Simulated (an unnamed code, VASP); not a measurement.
## One calculation of GaO, two programs

```
Ga O
1.0
     3.25658    0.00000    0.00000
     0.00000    3.25658    0.00000
     0.00000    0.00000    3.25658
Ga O
1 1
Direct
  0.50000 0.50000 0.50000
  0.00000 0.00000 0.00000
```

Change from the starting cell: species swapped into the TbMg type (Pm-3m, No. 221).

Alike in both runs: task relaxation of cell and atoms; functional PBE; k mesh 6 × 6 × 6; occupations gaussian, width 0.1 eV; no spin polarisation.

```csv
,VASP,unnamed code
version,VASP 6.6.1,unnamed code
potentials or method,"VASP PAW PBE potentials, release 64 (Ga_d, O), cutoff 600 eV","scalar-relativistic, plane waves, PAW"
valence electrons in the cell,19,19
```

|  | VASP | unnamed code | unnamed code less VASP |
| --- | --- | --- | --- |
| gap on the k mesh at the Fermi level, each at its own relaxed structure (eV) | none | none | - |
| relaxed volume (Å³/atom) | 11.44 | 11.38 | -0.067 |
| relaxed cell length with the largest relative difference (Å) | 2.839 | 2.834 | -0.0055 |

A gap of «none» marks a metal or a gap that the smearing closes.

Noted on VASP's run: the volume moved by over 15 %.

Run times:

- unnamed code: 15 s of wall time on 1 thread of an Intel Xeon at 2.5 GHz (Skylake/Cascade Lake), started by `dft run input.yaml --threads 1 --pin off --max-ram 2560MiB --backend cpu --events-out ev --progress --plain --runs-dir out`.

Each time is that of a single run on a host shared with other jobs, which can slow it. The unnamed code's time covers its whole relaxation, of 8 steps. The unnamed code was a development build. These times show the scale of the cost.
